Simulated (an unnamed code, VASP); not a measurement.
**Two plane-wave programs on Al**

The input INCAR:

```
PREC = Accurate
ENCUT = 600
EDIFF = 1E-7
ISMEAR = -1
SIGMA = 0.1
LREAL = False
LASPH = True
NELM = 80
ALGO = Normal
ISIF = 3
LWAVE = False
LCHARG = False
GGA = CA
IBRION = 2
NSW = 80
EDIFFG = -0.01
```

KPOINTS

```
regular mesh
0
Gamma
  14 14 14
```

Contents of POSCAR:

```
Al
1.0
   -1.6070768880      1.6070768880      1.6070768880
    1.6070768880     -1.6070768880      1.6070768880
    1.6070768880      1.6070768880     -1.6070768880
Al
1
Direct
    0.0000000000      0.0000000000      0.0000000000
```

Input for the unnamed code:

```yaml
crystal:
  lattice:
    - [-1.607076888, 1.607076888, 1.607076888]
    - [1.607076888, -1.607076888, 1.607076888]
    - [1.607076888, 1.607076888, -1.607076888]
  atoms:
    - { symbol: Al, position: [0.0, 0.0, 0.0] }
hamiltonian:
  xc: lda
  pseudopotentials:
    kind: paw
    paw:
      Al: "pseudopotentials/Al.paw"
basis:
  ecutwfc: 420
  fft_grid_basis: typed
kpoints:
  mp_grid: { grid: [14, 14, 14], shift: [0, 0, 0] }
magnetization:
  spin_polarized: false
scf:
  occupations: { method: fermi_dirac, width: 0.1 }
relax:
  max_steps: 60
  f_tol: 0.01
  cell: {}
```

Alike in both runs: task relaxation of cell and atoms; functional LDA; k mesh 14 × 14 × 14; occupations fermi-dirac, width 0.1 eV; no spin polarisation.

|  | VASP | unnamed code |
| --- | --- | --- |
| version | VASP 6.6.1 | unnamed code |
| potentials or method | VASP PAW LDA potentials, release 64 (Al), cutoff 600 eV | plane waves (420 eV) with PAW, scalar-relativistic |
| valence electrons in the cell | 3 | 3 |

```csv
,VASP,unnamed code,unnamed code less VASP
relaxed volume (Å³/atom),16.24,16.24,+0.002
relaxed cell length with the largest relative difference (Å),2.763,2.763,+0.0001
```

LDA's correlation is that of Perdew and Zunger in VASP and of Perdew and Wang (1992) in the unnamed code.

Cost of the runs:

|  | unnamed code | VASP |
| --- | --- | --- |
| wall time | 0.9 s | not given |
| run on | 2 threads | 1 core |
| processor | Arm Neoverse V2 | Intel Xeon 6975P-C |
| launch command | not recorded | `mpirun -np 1 vasp_std > vasp.out` |

Each time is that of a single run on a shared host, so it is rough. The unnamed code's time covers its whole relaxation, of 3 steps. The unnamed code was a development build.
